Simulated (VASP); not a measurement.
Crystal: AlB5P6.

```
Al B P
1.0
     3.45126    0.00000    0.00000
    -1.72563    2.98888    0.00000
     0.00000    0.00000   16.90767
Al B P
1 5 6
Direct
  0.00000 0.00000 0.50000
  0.00000 0.00000 0.00000
  0.33333 0.66667 0.83333
  0.66667 0.33333 0.66667
  0.33333 0.66667 0.33333
  0.66667 0.33333 0.16667
  0.00000 0.00000 0.87500
  0.33333 0.66667 0.70833
  0.66667 0.33333 0.54167
  0.00000 0.00000 0.37500
  0.33333 0.66667 0.20833
  0.66667 0.33333 0.04167
```

| Item | Value |
| --- | --- |
| Program | VASP 6.6.1 |
| Task | relaxation of cell and atoms |
| Functional | PBE |
| Potentials or basis | VASP PAW PBE potentials, release 64 (Al, B, P) |
| Cutoff | 500 eV |
| k mesh | 6 × 6 × 1 |
| Occupations | gaussian, width 0.1 eV |
| Spin | no spin polarisation |

At the start: pressure -8.2 GPa; volume 14.53 Å³/atom.

Where does the relaxation end?

Over 16 steps the energy falls by 209.9 meV/atom and the volume is 13.01 Å³/atom (-10.5 %); space group P3m1 (No. 156, to 0.1 Å) before and after.

Step by step:
```csv
step,energy change (eV),largest force (eV/Å),pressure (GPa),volume (Å³)
1,0.0000,4.8886,-8.16,174.41
2,-1.5414,2.3394,3.00,156.38
3,-1.5450,2.1809,2.34,157.14
4,-2.0099,1.4269,0.62,156.90
5,-2.0152,1.7041,0.43,156.88
6,-2.2727,0.9699,-0.87,157.50
7,-2.2740,0.8608,-0.84,157.45
8,-2.4094,0.8211,0.18,156.15
9,-2.4280,1.0287,0.78,155.47
10,-2.5110,0.3447,-0.01,156.00
11,-2.5110,0.3422,0.00,155.99
12,-2.5169,0.1762,0.10,156.04
13,-2.5183,0.0864,0.07,156.02
14,-2.5189,0.0451,-0.04,156.16
15,-2.5190,0.0478,-0.02,156.13
16,-2.5191,0.0324,-0.01,156.12
```

Final structure:
```
CELL_PARAMETERS angstrom
3.29420 0.00000 0.00000
-1.64710 2.85286 0.00000
0.00000 0.00000 16.61219
ATOMIC_POSITIONS crystal
Al 0.00000 0.00000 0.49598
B 0.00000 0.00000 0.99962
B 0.33333 0.66667 0.84215
B 0.66667 0.33333 0.68523
B 0.33333 0.66667 0.31383
B 0.66667 0.33333 0.15667
P 0.00000 0.00000 0.88085
P 0.33333 0.66667 0.72338
P 0.66667 0.33333 0.56652
P 0.00000 0.00000 0.35251
P 0.33333 0.66667 0.19509
P 0.66667 0.33333 0.03817
```

Caveat: the k points lie up to 0.38 Å⁻¹ apart in the final cell.

Cost: the PBE cell relaxation behind this (12 atoms in its input) took 20 min of wall time on one MPI rank of Intel Xeon 8259CL. The command was `mpirun -np 1 vasp_std > vasp.out`. The host was shared with other jobs.
